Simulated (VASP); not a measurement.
The system is LaTe.

```
La Te
1.0
     0.00000    3.21800    3.21800
     3.21800    0.00000    3.21800
     3.21800    3.21800    0.00000
La Te
1 1
Direct
  0.00000 0.00000 0.00000
  0.50000 0.50000 0.50000
```

| Item | Value |
| --- | --- |
| Program | VASP 6.6.1 |
| Task | relaxation of cell and atoms |
| Functional | r2SCAN |
| Potentials or basis | VASP PAW PBE potentials, release 64 (La, Te) |
| Cutoff | 550 eV |
| k mesh | 5 × 5 × 5 |
| Occupations | fermi-dirac, width 0.1 eV |
| Spin | no spin polarisation |

At the start: pressure 1.6 GPa; volume 33.32 Å³/atom.

**Question.** How do energy, volume and symmetry change on relaxing?

**Answer.** Over 3 steps the energy falls by 4.2 meV/atom and the volume is 34.19 Å³/atom (+2.6 %); space group Fm-3m (No. 225, to 0.1 Å) before and after.

Step by step:
```csv
step,energy change (eV),largest force (eV/Å),pressure (GPa),volume (Å³)
1,0.0000,0.0000,1.58,66.65
2,-0.0028,0.0000,-1.17,69.86
3,-0.0084,0.0000,0.00,68.39
```

Final structure:
```
CELL_PARAMETERS angstrom
0.00000 3.24579 3.24579
3.24579 0.00000 3.24579
3.24579 3.24579 0.00000
ATOMIC_POSITIONS crystal
La 0.00000 0.00000 0.00000
Te 0.50000 0.50000 0.50000
```

Caveat: the PAW data sets were made with another functional, which shifts forces and pressure a little; an odd number of electrons without spin polarisation forces a metal; a magnetic or distorted state may lie lower.

Time and hardware: the r2SCAN cell relaxation behind this (2 atoms in its input) took 6.6 min of wall time on one MPI rank of Intel Xeon 8481C. Launch command: `mpirun -np 1 vasp_std > vasp.out`. The host was shared, so the time is rough.
